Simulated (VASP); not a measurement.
Runs of VASP 6.6.1 on N. The cell holds a molecule in a box, 1 atom: a = 10.500 Å, b = 11.000 Å, c = 11.500 Å, α = 90.00°, β = 90.00°, γ = 90.00°. 

| level | grid for exact exchange (PRECFOCK) | share of exact exchange | screening parameter | gap on the mesh (eV) | moment (μB) |
| --- | --- | --- | --- | --- | --- |
| PBE+D3(BJ) | - | - | - | 4.17 | 3.00 |
| revPBE+D3(BJ) | - | - | - | (a) | 3.00 |
| PBE | - | - | - | 4.17 | 3.00 |
| HSE06+D3(BJ) | Normal | 0.25 | 0.2079 1/Å | 7.05 | 3.00 |
| PBE+D4 | - | - | - | 4.17 | 3.00 |

Alike in all rows: task single point; potentials or basis VASP PAW PBE potentials, release 64 (N); spin collinear, ferromagnetic start; cell as given; k mesh 1 × 1 × 1; cutoff (eV) 520; smearing gaussian 0.005 eV.

Task: Estimate the missing entries.

Result: (a) 4.22.

Run times: 5 timed runs behind this took 3.9 to 15 min of wall time each (median 6.5 min), on one MPI rank of Intel Xeon (Emerald Rapids) or Intel Xeon 8481C. The hosts were shared with other jobs, which can slow a run.
